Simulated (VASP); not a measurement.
# Ga2AgAs2 in VASP: a series of runs, part 2 of 2

VASP 6.6.1.

### 3 Single point, PBE+D3(BJ), collinear spin

Input file INCAR:

```
ALGO = Normal
DIPOL = 0.5 0.5 0.329
EDIFF = 1E-6
ENCUT = 520
GGA = PE
IDIPOL = 3
ISIF = 2
ISMEAR = 0
ISPIN = 2
IVDW = 12
LASPH = True
LCHARG = True
LDIPOL = True
LELF = True
LMAXMIX = 4
LORBIT = 11
LREAL = False
LVACPOTAV = True
LVHAR = True
LWAVE = False
MAGMOM = 0 0 0 0 1
NBANDS = 36
NELM = 150
PREC = Accurate
SIGMA = 0.05
```

Input file KPOINTS:

```
k-points
0
Gamma
  7 7 1
```

Input file POSCAR:

```
Ga2AgAs2
1.0
    4.0137031117      0.0000000000      0.0000000000
    0.0000000000      4.0137031117      0.0000000000
    0.0000000000      0.0000000000     21.6700524369
As Ga Ag
2 2 1
Direct
    0.0000000000      0.5000000000      0.1845865400
    0.5000000000      0.0000000000      0.3212717630
    0.5000000000      0.5000000000      0.2500713074
    0.0000000000      0.0000000000      0.3862497546
    0.0000000000      0.3750000000      0.5016163421
```

Potentials or basis: VASP PAW PBE potentials, release 64 (As, Ga_d, Ag).

Run with:

```sh
$ cat potpaw_PBE.64/As/POTCAR potpaw_PBE.64/Ga_d/POTCAR potpaw_PBE.64/Ag/POTCAR > POTCAR
$ mpirun -np 1 vasp_std > vasp.out
```

OUTCAR:

```text
EDIFF = 1E-6
   ENCUT = 520
   GGA = PE
   ISIF = 2
   ISMEAR = 0
   ISPIN = 2
   IVDW = 12
   LASPH = True
   LORBIT = 11
   LREAL = False
   NELM = 150
   PREC = Accurate
 IVDW          = 12

 ion  position               nearest neighbor table
   1  0.000  0.500  0.185-   3 2.46   3 2.46
   2  0.500  0.000  0.321-   4 2.45   4 2.45   3 2.53   3 2.53
   3  0.500  0.500  0.250-   1 2.46   1 2.46   2 2.53   2 2.53
   4  0.000  0.000  0.386-   2 2.45   2 2.45   5 2.92
   5  0.000  0.375  0.502-   4 2.92

  LATTYP: Found a simple tetragonal cell.
 ALAT       =     4.0137031117
 C/A-ratio  =     5.3990172750

  Lattice vectors:

 A1 = (   4.0137031117,   0.0000000000,   0.0000000000)
 A2 = (   0.0000000000,   4.0137031117,   0.0000000000)
 A3 = (   0.0000000000,   0.0000000000,  21.6700524369)

Analysis of symmetry for initial positions (statically):
=====================================================================
 Subroutine PRICEL returns:
 Original cell was already a primitive cell.

 Routine SETGRP: Setting up the symmetry group for a
 simple tetragonal supercell.

 Subroutine GETGRP returns: Found  2 space group operations
 (whereof  2 operations were pure point group operations)
 out of a pool of 16 trial point group operations.

The static configuration has the point symmetry C_1h.

Analysis of symmetry for dynamics (positions and initial velocities):
=====================================================================
 Subroutine PRICEL returns:
 Original cell was already a primitive cell.

 Routine SETGRP: Setting up the symmetry group for a
 simple tetragonal supercell.

 Subroutine GETGRP returns: Found  2 space group operations
 (whereof  2 operations were pure point group operations)
 out of a pool of 16 trial point group operations.

The dynamic configuration has the point symmetry C_1h.

Analysis of structural, dynamic, and magnetic symmetry:
=====================================================================
[... 166 lines left out ...]

 spin component 1

 k-point     1 :       0.0000    0.0000    0.0000
  band No.  band energies     occupation
      1     -16.8491      1.00000
      2     -16.7652      1.00000
      3     -16.7536      1.00000
      4     -16.7109      1.00000
      5     -16.6956      1.00000
      6     -16.3107      1.00000
[... 597 lines left out ...]
     34       4.9119      0.00000
     35       5.0594      0.00000
 Fermi energy:        -2.0765341574

 spin component 2

 k-point     1 :       0.0000    0.0000    0.0000
  band No.  band energies     occupation
      1     -16.8491      1.00000
      2     -16.7654      1.00000
      3     -16.7535      1.00000
      4     -16.7104      1.00000
      5     -16.6949      1.00000
      6     -16.3107      1.00000
[... 597 lines left out ...]
     34       4.9211      0.00000
     35       5.0788      0.00000
 [bands above 35 left out]

------------------------ aborting loop because EDIFF is reached ----------------------------------------

 Edisp (eV)   -1.02691

 E8    (eV) :    -0.4730

  FORCE on cell =-STRESS in cart. coord.  units (eV):
  Direction    XX          YY          ZZ          XY          YZ          ZX
  --------------------------------------------------------------------------------------
  -------------------------------------------------------------------------------------
  Total      -1.62660    -4.59476    -3.19563     0.00000    -0.11499     0.00000
  in kB      -7.46519   -21.08739   -14.66617     0.00000    -0.52776     0.00000
  external pressure =      -14.41 kB  Pullay stress =        0.00 kB

 VOLUME and BASIS-vectors are now :
 -----------------------------------------------------------------------------
  energy-cutoff  :      520.00
  volume of cell :      349.10
      direct lattice vectors                 reciprocal lattice vectors
     4.013703112  0.000000000  0.000000000     0.249146479  0.000000000  0.000000000
     0.000000000  4.013703112  0.000000000     0.000000000  0.249146479  0.000000000
     0.000000000  0.000000000 21.670052437     0.000000000  0.000000000  0.046146635

 POSITION                                       TOTAL-FORCE (eV/Angst)
 -----------------------------------------------------------------------------------
      0.00000      2.00685      4.00000         0.000000     -0.058553      0.122943
      2.00685      0.00000      6.96198         0.000000     -0.234186      0.068720
      2.00685      2.00685      5.41906         0.000000      0.088535      0.006377
      0.00000      0.00000      8.37005         0.000000      0.379897      0.814155
      0.00000      1.50514     10.87005         0.000000     -0.175694     -1.012195
 -----------------------------------------------------------------------------------
    total drift:                                0.000000      0.000158      0.000544

  FREE ENERGIE OF THE ION-ELECTRON SYSTEM (eV)
  ---------------------------------------------------
  free  energy   TOTEN  =       -16.8309302604 eV

  energy  without entropy=      -16.8289542248  energy(sigma->0) =      -16.82994224

 vacuum level on the upper side and lower side of the slab         2.015         3.684

 total charge

# of ion       s       p       d       tot
------------------------------------------
    1        1.289   1.355   0.018   2.661
    2        1.235   1.526   0.030   2.791
    3        0.905   0.744   9.981  11.629
    4        0.976   0.568   9.954  11.498
    5        0.392   0.036   9.268   9.695
--------------------------------------------------
tot          4.796   4.228  29.251  38.275

 magnetization (x)

# of ion       s       p       d       tot
------------------------------------------
    1        0.002   0.054   0.000   0.056
    2        0.000   0.003   0.000   0.003
    3       -0.002  -0.002   0.001  -0.002
    4       -0.001   0.002   0.000   0.001
    5        0.001   0.000  -0.000   0.001
--------------------------------------------------
tot          0.001   0.057   0.002   0.060
```

stdout:

```text
POSCAR found type information on POSCAR AsGaAg
 POSCAR found :  3 types and       5 ions
 scaLAPACK will be used
 LDA part: xc-table for (Slater+PW92), standard interpolation
 POSCAR, INCAR and KPOINTS ok, starting setup
 FFT: planning ... GRIDC
 FFT: planning ... GRID_SOFT
 FFT: planning ... GRID
 WAVECAR not read
 entering main loop
 -----------------------------------------------------------------------------
|                                                                             |
|           W    W    AA    RRRRR   N    N  II  N    N   GGGG   !!!           |
|           W    W   A  A   R    R  NN   N  II  NN   N  G    G  !!!           |
|           W    W  A    A  R    R  N N  N  II  N N  N  G       !!!           |
|           W WW W  AAAAAA  RRRRR   N  N N  II  N  N N  G  GGG   !            |
|           WW  WW  A    A  R   R   N   NN  II  N   NN  G    G                |
|           W    W  A    A  R    R  N    N  II  N    N   GGGG   !!!           |
|                                                                             |
|     Did not find any points to average over, which means that no vacuum     |
|     field-free region was found. Please increase the size of  your cell     |
|     in the dimension of the dipole correction to obtain accurate            |
|     workfunction values.                                                    |
|                                                                             |
 -----------------------------------------------------------------------------
```

It took 14 min on 1 thread of AMD EPYC (Zen 3), shared host; peak memory 0.65 GiB.

What came out:

- Free energy: -16.8309 eV
- Largest force: 1.027 eV/Å
- Net moment: 0.14 μB per cell
- Site moments: As +0.06, +0.00; Ga -0.00, +0.00; Ag +0.00 μB
- Valence electrons inside the program's atomic spheres: As 2.66, 2.79; Ga 11.63, 11.50; Ag 9.70
- Dispersion energy per atom: -0.205 eV

Forces in eV/Å, atoms in the order of the input:
```
As   0.000 -0.059  0.123
As   0.000 -0.234  0.069
Ga   0.000  0.089  0.006
Ga   0.000  0.380  0.814
Ag   0.000 -0.176 -1.012
```
